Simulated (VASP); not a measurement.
Write the native input for VASP 6.6.1 that does the following.

| Quantity | Value |
| --- | --- |
| Task | relaxation of cell and atoms |
| Functional | PBE |
| Potentials or basis | VASP PAW PBE potentials, release 64 (Na_pv, Zr_sv) |
| Cutoff | 500 eV |
| k mesh | 6 × 6 × 6 |
| Occupations | gaussian, width 0.1 eV |
| Spin | no spin polarisation |
| Dipole correction | no |
| Further INCAR settings | ALGO = Normal; EDIFF = 1e-07; IBRION = 2; EDIFFG = -0.04; NSW = 90; ISIF = 3 |

The structure of NaZr lies in POSCAR:

```
NaZr
1.0
    0.0000000000      2.7431375787      2.7431375787
    2.7431375787      0.0000000000      2.7431375787
    2.7431375787      2.7431375787      0.0000000000
Na Zr
1 1
Direct
    0.0000000000      0.0000000000      0.0000000000
    0.7500000000      0.7500000000      0.7500000000
```

The input as run:

INCAR

```
ALGO     = Normal         # electronic algorithm
EDIFF    = 1E-7           # SCF threshold, eV
EDIFFG   = -0.04          # ionic threshold
ENCUT    = 500            # plane-wave cutoff, eV
GGA      = PE             # functional
GGA_COMPAT= False        
IBRION   = 2              # ionic algorithm
ISIF     = 3              # what is computed and relaxed
ISMEAR   = 0              # smearing method
LASPH    = True           # aspherical terms in the spheres
LCHARG   = False          # write CHGCAR
LREAL    = False          # projectors in reciprocal space
LWAVE    = False          # write WAVECAR
NELM     = 120            # most SCF steps
NELMIN   = 4            
NSW      = 90             # ionic steps
PREC     = Accurate       # precision mode
SIGMA    = 0.1            # smearing width, eV
```

KPOINTS

```
k-points
0
Gamma
  6 6 6
```

Potentials or basis: VASP PAW PBE potentials, release 64 (Na_pv, Zr_sv).

Run with:

```console
$ cat potpaw_PBE.64/Na_pv/POTCAR potpaw_PBE.64/Zr_sv/POTCAR > POTCAR
$ mpirun -np 1 vasp_std > vasp.out
```

It gave:

```json
{"Relaxed volume": "35.33 Å³/atom", "Relaxed cell": "a = 4.640 Å, b = 4.640 Å, c = 4.640 Å, α = 60.00°, β = 60.00°, γ = 60.00°", "Space group after relaxing (to 0.1 Å)": "F-43m (No. 216)", "Energy gained by relaxing": "710.6 meV/atom", "Ionic steps": "5", "Pressure after relaxing": "-0.1 GPa", "Band gap on the k mesh": "zero (an odd number of electrons rules out a gap without spin polarisation)"}
```

Caveat: the volume moved by over 15 % at a fixed basis, so the end points are rough.

Run time: 38 s on 1 thread of Intel Xeon 8481C, on a shared host, peak memory 0.16 GiB.
